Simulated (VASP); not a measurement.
# Li2B3 in VASP: further runs, part 2 of 2

VASP 6.6.1. The steps go on from the part before.

## (4) Single point, PBE

This run uses another cell than the first one, of 11.96 Å³/atom.

File INCAR:

```
SYSTEM = Li2B3
PREC = Accurate ; ENCUT = 750
EDIFF = 1E-6 ; ISMEAR = 0
SIGMA = 0.2 ; LREAL = .False.
LASPH = .True. ; NELM = 120
ALGO = Normal ; ISIF = 2
LWAVE = .False. ; LCHARG = .False.
GGA = PE ; NBANDS = 16
GGA_COMPAT = .False.
```

File KPOINTS:

```
regular mesh
0
Gamma
  5 4 4
  0 0 0
```

File POSCAR:

```
Li2B3
1.0
    3.7332756951      0.0000000000      0.0000000000
    0.0000000000      4.5375030583      0.0000000000
    0.0000000000      0.0000000000      3.5294052908
Li B
2 3
Direct
    0.5000000000      0.5000000000      0.5000000000
    0.5000000000      0.0000000000      0.5000000000
    0.0000000000      0.0000000000      0.5000000000
    0.5000000000      0.0000000000      0.0000000000
    0.0000000000      0.0000000000      0.0000000000
```

Potentials or basis: VASP PAW PBE potentials, release 64 (Li_sv, B).

Run with:

```bash
> cat potpaw_PBE.64/Li_sv/POTCAR potpaw_PBE.64/B/POTCAR > POTCAR
> mpirun -np 1 vasp_std > vasp.out
```

OUTCAR:

```text
SYSTEM = Li2B3
   PREC = Accurate
   ENCUT = 750
   EDIFF = 1E-6
   ISMEAR = 0
   LREAL = .False.
   LASPH = .True.
   NELM = 120
   ISIF = 2
   GGA = PE

 ion  position               nearest neighbor table
   1  0.500  0.500  0.500-   2 2.27   2 2.27
   2  0.500  0.000  0.500-   4 1.76   4 1.76   3 1.87   3 1.87   1 2.27   1 2.27
   3  0.000  0.000  0.500-   5 1.76   5 1.76   2 1.87   2 1.87
   4  0.500  0.000  0.000-   2 1.76   2 1.76   5 1.87   5 1.87
   5  0.000  0.000  0.000-   3 1.76   3 1.76   4 1.87   4 1.87

  LATTYP: Found a simple orthorhombic cell.
 ALAT       =     3.5294052908
 B/A-ratio  =     1.0577633872
 C/A-ratio  =     1.2856282247

  Lattice vectors:

 A1 = (   0.0000000000,   0.0000000000,   3.5294052908)
 A2 = (   3.7332756951,   0.0000000000,   0.0000000000)
 A3 = (   0.0000000000,   4.5375030583,   0.0000000000)

Analysis of symmetry for initial positions (statically):
=====================================================================
 Subroutine PRICEL returns:
 Original cell was already a primitive cell.

 Routine SETGRP: Setting up the symmetry group for a
 simple orthorhombic supercell.

[... 171 lines left out ...]
  energy without entropy =      -18.20734511  energy(sigma->0) =      -18.21198486

 E-fermi :   2.4567     XC(G=0):  -8.8031

 val. band max:        2.3352731814   @ k =   0.4000   0.2500   0.5000
 cond. band min:       2.4697925415   @ k =   0.4000   0.0000   0.5000
 fundamental gap:      0.1345193601
 Fermi energy:         2.4566885437

 k-point     1 :       0.0000    0.0000    0.0000
  band No.  band energies     occupation
      1     -44.6085      2.00000
      2     -42.7463      2.00000
      3      -8.7721      2.00000
      4      -2.8316      2.00000
      5      -2.5638      2.00000
      6      -1.4703      2.00000
[... 433 lines left out ...]
      3      -6.5369      2.00000
      4      -5.3775      2.00000
      5      -4.7078      2.00000
      6       0.0057      2.00000
[... 8 lines left out ...]
     15      10.5825      0.00000
     16      11.0941      0.00000

 [... further k-points ...]
[... 5 lines left out ...]
  --------------------------------------------------------------------------------------
  -------------------------------------------------------------------------------------
  Total        0.2974790      0.1198132      0.1414070      0.0000000      0.0000000      0.0000000
  in kB        7.9718360      3.2107516      3.7894222      0.0000000      0.0000000      0.0000000
  external PRESSURE =       4.9906700 kB  Pullay stress =       0.0000000 kB

 VOLUME and BASIS-vectors are now :
 -----------------------------------------------------------------------------
  energy-cutoff  :      750.00
  volume of cell :       59.79
      direct lattice vectors                 reciprocal lattice vectors
     3.733275695  0.000000000  0.000000000     0.267861278  0.000000000  0.000000000
     0.000000000  4.537503058  0.000000000     0.000000000  0.220385526  0.000000000
     0.000000000  0.000000000  3.529405291     0.000000000  0.000000000  0.283333853

 POSITION                                       TOTAL-FORCE (eV/Angst)
 -----------------------------------------------------------------------------------
      1.86664      2.26875      1.76470         0.000000      0.000000      0.000000
      1.86664      0.00000      1.76470         0.000000      0.000000      0.000000
      0.00000      0.00000      1.76470         0.000000      0.000000      0.000000
      1.86664      0.00000      0.00000         0.000000      0.000000      0.000000
      0.00000      0.00000      0.00000         0.000000      0.000000      0.000000
 -----------------------------------------------------------------------------------
    total drift:                                0.000000     -0.000000      0.000000

  FREE ENERGIE OF THE ION-ELECTRON SYSTEM (eV)
  ---------------------------------------------------
  free  energy   TOTEN  =       -18.2166246162 eV

  energy  without entropy=      -18.2073451137  energy(sigma->0) =      -18.21198486
```

stdout:

```text
POSCAR found type information on POSCAR LiB
 POSCAR found :  2 types and       5 ions
 scaLAPACK will be used
 LDA part: xc-table for (Slater+PW92), standard interpolation
 POSCAR, INCAR and KPOINTS ok, starting setup
 FFT: planning ... GRIDC
 FFT: planning ... GRID_SOFT
 FFT: planning ... GRID
 WAVECAR not read
 entering main loop
```

It took 30 s on 1 thread of Intel Xeon (Emerald Rapids), shared host; peak memory 0.22 GiB.

What came out:

```yaml
Free_energy: -18.2166 eV
Pressure: 0.5 GPa
Band_gap_on_the_k_mesh: zero (an odd number of electrons rules out a gap without spin polarisation)
```

Caveat: the k points lie up to 0.45 Å⁻¹ apart, too coarse for converged energies and pressures of a metal; an odd number of electrons without spin polarisation forces a metal; a magnetic or distorted state may lie lower.

## (5) The runs side by side

```csv
task,cell,k mesh,gap on the mesh (eV),pressure (GPa)
single point,"a = 3.404, b = 3.404, c = 4.273 Å, 5 atoms, atomic positions A",4 × 4 × 5,none,-0.1
relaxation of cell and atoms,"relaxed from a = 3.724, b = 3.724, c = 3.521 Å, 5 atoms, atomic positions A",4 × 4 × 5,none,-0.9
single point,"a = 3.733, b = 4.538, c = 3.529 Å, 5 atoms, atomic positions B",5 × 4 × 4,none,0.5
```

Alike in all rows: level PBE; potentials or basis VASP PAW PBE potentials, release 64 (Li_sv, B); no spin polarisation; cutoff (eV) 750; smearing gaussian 0.2 eV.

Caveats: all runs use coarse meshes; an odd number of electrons without spin polarisation forces a metal; a magnetic or distorted state may lie lower; a cell axis changed by over 15 % at a fixed basis, so the end point is rough (at least some runs).

Absolute energies hang on the potentials; compare differences alone.

The gap in the log of VASP goes by the Fermi energy; the results here count the filled bands.